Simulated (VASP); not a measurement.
# Si6H4C in VASP: single point with LDA

Aim: the single point of Si6H4C with LDA.

Everything below comes from runs of VASP 6.6.1. Logs are shortened: lines on timing, memory, paths and dates and some standing lists are left out, and cuts for length are marked.

**1. The cell of the first run**

The cell holds a slab with vacuum, 22 atoms: a = 7.681 Å, b = 3.840 Å, c = 22.809 Å, α = 90.00°, β = 90.00°, γ = 90.00°.

**2. Single point, LDA**

File INCAR:

```
PREC = Accurate ; ENCUT = 520
EDIFF = 1E-6 ; ISMEAR = 0
SIGMA = 0.05 ; LREAL = Auto
LASPH = T ; NELM = 100
ALGO = Normal ; ISIF = 2
LWAVE = F ; LCHARG = F
LDIPOL = T ; IDIPOL = 3
DIPOL = 0.5 0.5 0.545 ; GGA = CA
NBANDS = 49
```

File KPOINTS:

```
Automatic mesh
0
Gamma
  3 6 1
```

File POSCAR:

```
Si6H4C
1.0
    7.6805938572      0.0000000000      0.0000000000
    0.0000000000      3.8402969286      0.0000000000
    0.0000000000      0.0000000000     22.8087500000
Si H C
12 8 2
Direct
    0.0970761520      0.0026446556      0.6532981768
    0.4029238480     -0.0026446556      0.6532981768
    0.0080767271      0.5010490855      0.6039630557
    0.4919232729      0.4989509145      0.6039630557
    0.2500000000      0.5000000000      0.5406732931
    0.7500000000      0.5000000000      0.5485657277
    0.2500000000      0.0000000000      0.4831803514
    0.7500000000      0.0000000000      0.4884113911
   -0.0031096287     -0.0002413732      0.4269888781
    0.5031096287      0.0002413732      0.4269888781
    0.0000000000      0.5000000000      0.3691565737
    0.5000000000      0.5000000000      0.3691565737
   -0.1510299882      0.5000000000      0.3288211761
    0.1510299882      0.5000000000      0.3288211761
    0.3489700118      0.5000000000      0.3288211761
    0.6510299882      0.5000000000      0.3288211761
    0.1279406850      0.3149930929      0.7475314612
    0.0754175335     -0.1213496226      0.7659455855
    0.4245824665      0.1213496226      0.7659455855
    0.3720593150     -0.3149930929      0.7475314612
    0.1521812060      0.0405430149      0.7355663347
    0.3478187940     -0.0405430149      0.7355663347
```

Potentials or basis: VASP PAW LDA potentials, release 64 (Si, H, C).

On the command line:

```sh
cat potpaw_LDA.64/Si/POTCAR potpaw_LDA.64/H/POTCAR potpaw_LDA.64/C/POTCAR > POTCAR
mpirun -np 1 vasp_std > vasp.out
```

OUTCAR:

```text
PREC = Accurate
   ENCUT = 520
   EDIFF = 1E-6
   ISMEAR = 0
   LREAL = Auto
   LASPH = T
   NELM = 100
   ISIF = 2
   GGA = CA

 ion  position               nearest neighbor table
   1  0.097  0.003  0.653-  21 1.93   3 2.32   3 2.33   2 2.35
   2  0.403  0.997  0.653-  22 1.93   4 2.32   4 2.33   1 2.35
   3  0.008  0.501  0.604-   1 2.32   1 2.33   6 2.35   5 2.35
   4  0.492  0.499  0.604-   2 2.32   2 2.33   6 2.35   5 2.35
   5  0.250  0.500  0.541-   7 2.33   7 2.33   3 2.35   4 2.35
   6  0.750  0.500  0.549-   3 2.35   4 2.35   8 2.36   8 2.36
   7  0.250  0.000  0.483-   5 2.33   5 2.33  10 2.33   9 2.33
   8  0.750  0.000  0.488-   9 2.36  10 2.36   6 2.36   6 2.36
   9  0.997  1.000  0.427-   7 2.33  11 2.33  11 2.33   8 2.36
  10  0.503  0.000  0.427-   7 2.33  12 2.33  12 2.33   8 2.36
  11  0.000  0.500  0.369-  13 1.48  14 1.48   9 2.33   9 2.33
  12  0.500  0.500  0.369-  15 1.48  16 1.48  10 2.33  10 2.33
  13  0.849  0.500  0.329-  11 1.48
  14  0.151  0.500  0.329-  11 1.48
  15  0.349  0.500  0.329-  12 1.48
  16  0.651  0.500  0.329-  12 1.48
  17  0.128  0.315  0.748-  21 1.10
  18  0.075  0.879  0.766-  21 1.10
  19  0.425  0.121  0.766-  22 1.10
  20  0.372  0.685  0.748-  22 1.10
  21  0.152  0.041  0.736-  18 1.10  17 1.10  22 1.53   1 1.93
  22  0.348  0.959  0.736-  19 1.10  20 1.10  21 1.53   2 1.93

  LATTYP: Found a simple orthorhombic cell.
 ALAT       =     3.8402969286
 B/A-ratio  =     2.0000000000
 C/A-ratio  =     5.9393193870

  Lattice vectors:

 A1 = (   0.0000000000,  -3.8402969286,   0.0000000000)
 A2 = (   7.6805938572,   0.0000000000,   0.0000000000)
 A3 = (   0.0000000000,   0.0000000000,  22.8087500000)

Analysis of symmetry for initial positions (statically):
=====================================================================
 Subroutine PRICEL returns:
 Original cell was already a primitive cell.

 Routine SETGRP: Setting up the symmetry group for a
 simple orthorhombic supercell.

 Subroutine GETGRP returns: Found  2 space group operations
 (whereof  1 operations were pure point group operations)
 out of a pool of  8 trial point group operations.

The static configuration has the point symmetry C_1 .
 The point group associated with its full space group is C_2 .

Analysis of symmetry for dynamics (positions and initial velocities):
=====================================================================
 Subroutine PRICEL returns:
 Original cell was already a primitive cell.

 Routine SETGRP: Setting up the symmetry group for a
 simple orthorhombic supercell.

 Subroutine GETGRP returns: Found  2 space group operations
 (whereof  1 operations were pure point group operations)
 out of a pool of  8 trial point group operations.

The dynamic configuration has the point symmetry C_1 .
 The point group associated with its full space group is C_2 .

 Subroutine INISYM returns: Found  2 space group operations
 (whereof  1 operations are pure point group operations),
 and found     1 'primitive' translations

----------------------------------------------------------------------------------------

                                     Primitive cell

  volume of cell :     672.7614

  direct lattice vectors                    reciprocal lattice vectors
     7.680593857  0.000000000  0.000000000     0.130198266  0.000000000  0.000000000
     0.000000000  3.840296929  0.000000000     0.000000000  0.260396531  0.000000000
     0.000000000  0.000000000 22.808750000     0.000000000  0.000000000  0.043842823

  length of vectors
     7.680593857  3.840296929 22.808750000     0.130198266  0.260396531  0.043842823

  position of ions in fractional coordinates (direct lattice)
     0.097076152  0.002644656  0.653298177
     0.402923848  0.997355344  0.653298177
     0.008076727  0.501049086  0.603963056
     0.491923273  0.498950914  0.603963056
     0.250000000  0.500000000  0.540673293
     0.750000000  0.500000000  0.548565728
[... 14 lines left out ...]
     0.152181206  0.040543015  0.735566335
     0.347818794  0.959456985  0.735566335

  ion indices of the primitive-cell ions
   primitive index   ion index
                 1           1
                 2           2
                 3           3
                 4           4
                 5           5
                 6           6
[... 14 lines left out ...]
                21          21
                22          22

----------------------------------------------------------------------------------------

 KPOINTS: Automatic mesh

Automatic generation of k-mesh.
 Grid dimensions read from file:
 generate k-points for:    3    6    1

 Generating k-lattice:

  Cartesian coordinates                     Fractional coordinates (reciprocal lattice)
     0.043399422  0.000000000  0.000000000     0.333333333  0.000000000  0.000000000
     0.000000000  0.043399422  0.000000000     0.000000000  0.166666667  0.000000000
     0.000000000  0.000000000  0.043842823     0.000000000  0.000000000  1.000000000

  Length of vectors
     0.043399422  0.043399422  0.043842823

  Shift w.r.t. Gamma in fractional coordinates (k-lattice)
     0.000000000  0.000000000  0.000000000

 Subroutine IBZKPT returns following result:
 ===========================================

 Found     10 irreducible k-points:

 Following reciprocal coordinates:
            Coordinates               Weight
  0.000000  0.000000  0.000000      1.000000
  0.333333  0.000000  0.000000      2.000000
  0.000000  0.166667  0.000000      2.000000
  0.333333  0.166667  0.000000      2.000000
 -0.333333  0.166667  0.000000      2.000000
  0.000000  0.333333  0.000000      2.000000
  0.333333  0.333333  0.000000      2.000000
 -0.333333  0.333333  0.000000      2.000000
  0.000000  0.500000  0.000000      1.000000
  0.333333  0.500000  0.000000      2.000000
   k-points           NKPTS =     10   k-points in BZ     NKDIM =     10   number of bands    NBANDS=     49
   number of dos      NEDOS =    301   number of ions     NIONS =     22
   total plane-waves  NPLWV = 324000
   dimension x,y,z NGX =    60 NGY =   30 NGZ =  180
   dimension x,y,z NGXF=   120 NGYF=   60 NGZF=  360
   ions per type =              12   8   2
   NGX,Y,Z   is equivalent  to a cutoff of  12.99, 12.99, 13.12 a.u.
   NGXF,Y,Z  is equivalent  to a cutoff of  25.97, 25.97, 26.24 a.u.
 SYSTEM =  unknown system
   PREC   = accura    normal or accurate (medium, high low for compatibility)
   ISTART =      0    job   : 0-new  1-cont  2-samecut
   ICHARG =      2    charge: 1-file 2-atom 10-const
   ISPIN  =      1    spin polarized calculation?
   LNONCOLLINEAR =      F non collinear calculations
   LSORBIT =      F    spin-orbit coupling
   LASPH  =      T    aspherical Exc in radial PAW
   ENCUT  =  520.0 eV  38.22 Ry    6.18 a.u.  14.28  7.14 42.41*2*pi/ulx,y,z
   NELM   =    100;   NELMIN=  2; NELMDL= -5     # of ELM steps
   EDIFF  = 0.1E-05   stopping-criterion for ELM
   LREAL  =      T    real-space projection
   EDIFFG = 0.1E-04   stopping-criterion for IOM
   NSW    =      0    number of steps for IOM
   IBRION =     -1    ionic relax: 0-MD 1-quasi-New 2-CG
   NFREE  =      0    steps in history (QN), initial steepest desc. (CG)
   ISIF   =      2    stress and relaxation
   ISYM   =      2    0-nonsym 1-usesym 2-fastsym
   POTIM  = 0.5000    time-step for ionic-motion
   TEBEG  =    0.0;   TEEND  =   0.0 temperature during run
   PSTRESS=    0.0 pullay stress
   NELECT =      64.0000    total number of electrons
   NUPDOWN=      -1.0000    fix difference up-down
   EMIN   =  10.00;   EMAX   =-10.00  energy-range for DOS
   EFERMI =   0.00;   METHOD = LEGACY
   ISMEAR =     0;   SIGMA  =   0.05  broadening in eV -4-tet -1-fermi 0-gaus
   EFERMI_NEDOS =   21; number of points for ismear=-14 and -15
   IALGO  =     38    algorithm
   IMIX   =      4    mixing-type and parameters
     AMIX     =   0.40;   BMIX     =  1.00
     AMIX_MAG =   1.60;   BMIX_MAG =  1.00
  volume/ion in A,a.u.               =      30.58       206.36
  Fermi-wavevector in a.u.,A,eV,Ry     =   0.747334  1.412256  7.598954  0.558507
  Thomas-Fermi vector in A             =   1.843364
   LORBIT       =      0    0 simple, 1 ext, 2 COOP (PROOUT), +10 PAW based schemes
   GGA     = CA    functional components
   LHFCALC =     F    Hartree Fock is set to
   AEXX    =    0.0000 exact exchange contribution
   IVDW    =     0    specifies the selected vdW correction
   LEPSILON=     F    determine dielectric tensor
   LRPA    =     F    only Hartree local field effects (RPA)
 non-spin polarized calculation
 Gauss-broadening in eV      SIGMA  =   0.05
  energy-cutoff  :      520.00
  volume of cell :      672.76
 maximum number of plane-waves:     18150
 NGX is ok and might be reduce to    60
   NGX = 29   NGY = 15   NGZ = 85

 dipolmoment           0.000000      0.000000      0.008007 electrons x Angstroem

 number of electron      64.0000002 magnetization

 dipolmoment           0.000000      0.000000     -0.146578 electrons x Angstroem

 Free energy of the ion-electron system (eV)
  ---------------------------------------------------
  ext. energy  EPLUGINS =         0.00000000
  ---------------------------------------------------
  free energy    TOTEN  =      -117.53442857 eV

  energy without entropy =     -117.53442857  energy(sigma->0) =     -117.53442857

 E-fermi :  -0.5695     XC(G=0):  -4.7704

 val. band max:       -0.8568382988   @ k =   0.3333   0.0000   0.0000
 cond. band min:       0.3155783596   @ k =   0.0000   0.0000   0.0000
 fundamental gap:      1.1724166583
 Fermi energy:        -0.5694994129

 k-point     1 :       0.0000    0.0000    0.0000
  band No.  band energies     occupation
      1     -15.3411      2.00000
      2     -12.0437      2.00000
      3     -11.4631      2.00000
      4     -11.1577      2.00000
      5     -10.1723      2.00000
      6     -10.0737      2.00000
[... 36 lines left out ...]
     43       2.8026      0.00000
     44       2.8048      0.00000
[... 381 lines left out ...]
      3      -9.9608      2.00000
      4      -9.8539      2.00000
      5      -9.3007      2.00000
      6      -9.2005      2.00000
[... 36 lines left out ...]
     43       3.4126      0.00000
     44       3.9018      0.00000
 [bands above 44 left out]

------------------------ aborting loop because EDIFF is reached ----------------------------------------

 vacuum level on the upper side and lower side of the slab       (xc-potential included)        -0.511         0.366

  FORCE on cell =-STRESS in cart. coord.  units (eV):
  Direction    XX          YY          ZZ          XY          YZ          ZX
  --------------------------------------------------------------------------------------
  -------------------------------------------------------------------------------------
  Total        4.5338630      0.1209552      0.2447024     -0.1674080      0.0000000      0.0000000
  in kB       10.7973676      0.2880542      0.5827573     -0.3986811      0.0000000      0.0000000
  external PRESSURE =       3.8893930 kB  Pullay stress =       0.0000000 kB

 VOLUME and BASIS-vectors are now :
 -----------------------------------------------------------------------------
  energy-cutoff  :      520.00
  volume of cell :      672.76
      direct lattice vectors                 reciprocal lattice vectors
     7.680593857  0.000000000  0.000000000     0.130198266  0.000000000  0.000000000
     0.000000000  3.840296929  0.000000000     0.000000000  0.260396531  0.000000000
     0.000000000  0.000000000 22.808750000     0.000000000  0.000000000  0.043842823

 POSITION                                       TOTAL-FORCE (eV/Angst)
 -----------------------------------------------------------------------------------
      0.74560      0.01016     14.90091        -0.012541     -0.002020     -0.022845
      3.09469      3.83014     14.90091         0.012541      0.002020     -0.022845
      0.06203      1.92418     13.77564        -0.003926      0.000125     -0.000103
      3.77826      1.91612     13.77564         0.003926     -0.000125     -0.000103
      1.92015      1.92015     12.33208        -0.000000      0.000000      0.003195
      5.76045      1.92015     12.51210        -0.000000      0.000000      0.002814
[... 14 lines left out ...]
      1.16884      0.15570     16.77735        -0.025247     -0.004693     -0.013756
      2.67145      3.68460     16.77735         0.025247      0.004693     -0.013756
 -----------------------------------------------------------------------------------
    total drift:                                0.000000      0.000000     -0.017907

  FREE ENERGIE OF THE ION-ELECTRON SYSTEM (eV)
  ---------------------------------------------------
  free  energy   TOTEN  =      -117.5344285675 eV

  energy  without entropy=     -117.5344285675  energy(sigma->0) =     -117.53442857

 vacuum level on the upper side and lower side of the slab         3.522         4.417
```

Wall time 9.5 min (1 thread of Intel Xeon Platinum 8259CL at 2.50GHz (Skylake/Cascade Lake), shared host); peak memory 0.61 GiB.

Results:

```
Free energy            : -117.5344 eV
Largest force          : 0.219 eV/Å
Band gap on the k mesh : 1.17 eV (least direct gap 1.22 eV)
```

Forces in eV/Å, atoms in the order of the input:
```
Si  -0.013 -0.002 -0.023
Si   0.013  0.002 -0.023
Si  -0.004  0.000  0.000
Si   0.004  0.000  0.000
Si   0.000  0.000  0.003
Si   0.000  0.000  0.003
Si   0.000  0.000 -0.001
Si   0.000  0.000 -0.003
Si  -0.003  0.002 -0.001
Si   0.003 -0.002 -0.001
Si  -0.207 -0.009  0.070
Si   0.207  0.009  0.070
H   -0.023 -0.001 -0.069
H    0.043 -0.001 -0.006
H   -0.043  0.001 -0.006
H    0.023  0.001 -0.069
H   -0.008  0.044  0.012
H   -0.025 -0.025  0.029
H    0.025  0.025  0.029
H    0.008 -0.044  0.012
C   -0.025 -0.005 -0.014
C    0.025  0.005 -0.014
```
